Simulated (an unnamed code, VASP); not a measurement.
One calculation of MgF2, two programs

```xyz
3
Lattice="3.1072 0.0000 0.0000 -1.5536 2.6909 0.0000 0.0000 0.0000 4.8014" Properties=species:S:1:pos:R:3 pbc="T T T"
Mg    0.0000    0.0000    0.0000
F     1.5536    0.8970    3.8606
F     0.0000    1.7939    0.9408
```

Change from the starting cell: species swapped into the PtSe2 type (P-3m1, No. 164).

Alike in both runs: functional PBE; k mesh 5 × 5 × 3; occupations gaussian, width 0.15 eV; no spin polarisation.

The unnamed code relaxed the structure, and its values are those at the end. VASP's run is a single point on that final structure, the one shown.

|  | VASP | unnamed code |
| --- | --- | --- |
| version | VASP 6.6.1 | unnamed code |
| potentials or method | VASP PAW PBE potentials, release 64 (Mg, F), cutoff 600 eV | scalar-relativistic, plane waves, PAW |
| valence electrons in the cell | 16 | 24 |

The unnamed code gave:

- gap on the k mesh at the Fermi level (eV): 6.86
- least direct gap on the mesh (eV): 6.92
- pressure (GPa): 0.5
- rms of the force components (eV/Å): 0.004

Question: What did VASP give for the same quantities?

Answer: gap on the k mesh at the Fermi level (eV): 6.83; least direct gap on the mesh (eV): 6.89; pressure (GPa): -0.3; rms of the force components (eV/Å): 0.014.

VASP's potentials hold 16 valence electrons a cell and the unnamed code's 24, so a difference there can come from the potentials and not from the codes.

The k mesh is coarse, so the values compare programs but aren't converged.

Cost of the runs:

- unnamed code: 11 s of wall time on 1 thread of an Intel Xeon at 2.5 GHz (Skylake/Cascade Lake), started by `dft run input.yaml --threads 1 --pin off --max-ram 2560MiB --backend cpu --events-out ev --progress --plain --runs-dir out`.

Each run was timed once on a shared host, so it is rough. The unnamed code's time covers its whole relaxation, of 5 steps. The unnamed code was a development build. These times show the scale of the cost.
